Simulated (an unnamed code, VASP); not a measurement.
# One calculation of Ba2AgO2, two programs

```xyz
10
Lattice="0.0000 0.0000 6.2490 6.3138 -3.2087 3.1245 6.3138 3.2087 -3.1245" Properties=species:S:1:pos:R:3 pbc="T T T"
Ba    4.5981    1.8820    0.0000
Ba    8.0294   -1.8820    6.2490
Ba    4.5981   -1.8820    3.1245
Ba    8.0294    1.8820    3.1245
O     7.7499   -1.3559    3.1245
O     4.8776    1.3559    3.1245
O     7.7499    1.3559    0.0000
O     4.8776   -1.3559    6.2490
Ag    6.3138    0.0000    1.5622
Ag    6.3138    0.0000    4.6867
```

Alike in both runs: task single point; functional PBE; k mesh 6 × 6 × 6; no spin polarisation.

|  | VASP | unnamed code |
| --- | --- | --- |
| version | VASP 6.6.1 | unnamed code |
| potentials or method | VASP PAW PBE potentials, release 64 (Ba_sv, O, Ag) | PAW plane waves |
| plane-wave cutoff (eV) | 520 | 420 |
| occupations | fermi-dirac, width 0.1 eV | fermi-dirac |
| valence electrons in the cell | 86 | 102 |

|  | VASP | unnamed code | unnamed code less VASP |
| --- | --- | --- | --- |
| pressure (GPa) | -2.9 | -3.6 | -0.62 |
| traceless stress, the component that is largest in VASP (GPa) | 0.59 | 0.52 | -0.071 |
| rms of the force components (eV/Å) | 0.429 | 0.401 | -0.0279 |

Atom by atom the forces differ by 0.050 eV/Å (rms over components). VASP's potentials hold 86 valence electrons a cell and the unnamed code's 102, so a difference there can come from the potentials and not from the codes.

Neither program's run includes spin-orbit coupling.
